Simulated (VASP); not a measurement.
Runs of VASP 6.6.1 on CsSnI3. The structure is that of space group P4/mmm (No. 123), or close to it. The cells are those of the table. 

```tsv
cell	gap on the mesh (eV)	pressure (GPa)
a = 5.843, b = 6.283, c = 6.283 Å, 5 atoms	none	1.6
a = 5.990, b = 6.283 Å, 5 atoms	0.17	1.9
a = 6.430, b = 6.283, c = 6.723 Å, 5 atoms	0.61	(a)
a = 5.843, b = 6.283 Å, 5 atoms	0.17	(b)
```

Alike in all rows: task single point; level PBE; potentials or basis VASP PAW PBE potentials, release 64 (Cs_sv, Sn_d, I); no spin polarisation; k mesh 6 × 6 × 6; cutoff (eV) 520; smearing gaussian 0.05 eV.

**Question.** Estimate the missing entries.

**Answer.** (a) -1.0; (b) 3.4.

Caveats: semilocal functionals underestimate gaps, and a narrow one can read as zero; spin-orbit coupling is left out, which moves the levels of the heavy elements; the cell stands under pressure (at least some runs).

A k mesh can miss the band edges, and the runs leave out spin-orbit coupling on Cs, I, Sn.

A gap of «none» marks levels without a gap at the run's occupations.

Time and hardware: 4 timed runs behind this (PBE single point; inputs of 5 atoms) took 2 to 4.8 min of wall time each, on one MPI rank of Intel Xeon 6975P-C (Granite Rapids) or Intel Xeon Platinum 8488C (Sapphire Rapids). Launch command: `mpirun -np 1 vasp_std > vasp.out`. The hosts were shared, so the times are rough.
